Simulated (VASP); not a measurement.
Crystal: ZnSe.

```xyz
2
Lattice="0.0708 2.8324 2.8324 2.8324 0.0708 2.8324 2.9032 2.9032 0.0000" Properties=species:S:1:pos:R:3 pbc="T T T"
Zn    0.0000    0.0000    0.0239
Se    1.4516    1.4516    1.3923
```

This cell differs from its parent crystal: shear xy strain +5.0%.

Base run:

| Item | Value |
| --- | --- |
| Program | VASP 6.6.1 |
| Functional | PBE |
| Potentials or basis | VASP PAW PBE potentials, release 64 (Zn, Se) |
| Cutoff | 520 eV |
| k mesh | 8 × 8 × 8 |
| Occupations | fermi-dirac, width 0.02 eV |
| Spin | no spin polarisation |

Its results: band gap on the k mesh 1.12 eV, direct; pressure 2.5 GPa.

Question: The run is repeated on the same cell with these changes: functional from PBE to r2SCAN; occupations from fermi-dirac, width 0.02 eV to gaussian, width 0.01 eV. What comes out?

Answer: Band gap on the k mesh 1.69 eV, direct; pressure 0.2 GPa.

Caveats: the PAW data sets were made with another functional, which shifts forces and pressure a little (some runs).

Wall times with 2 atoms in the input: PBE single point, 31 s; r2SCAN single point, 2.4 min. They ran on one MPI rank of AMD EPYC 9R45 (Zen 5). Launch command: `mpirun -np 1 vasp_std > vasp.out`. This isn't a like-for-like benchmark. The hosts were shared with other jobs, which can slow a run.
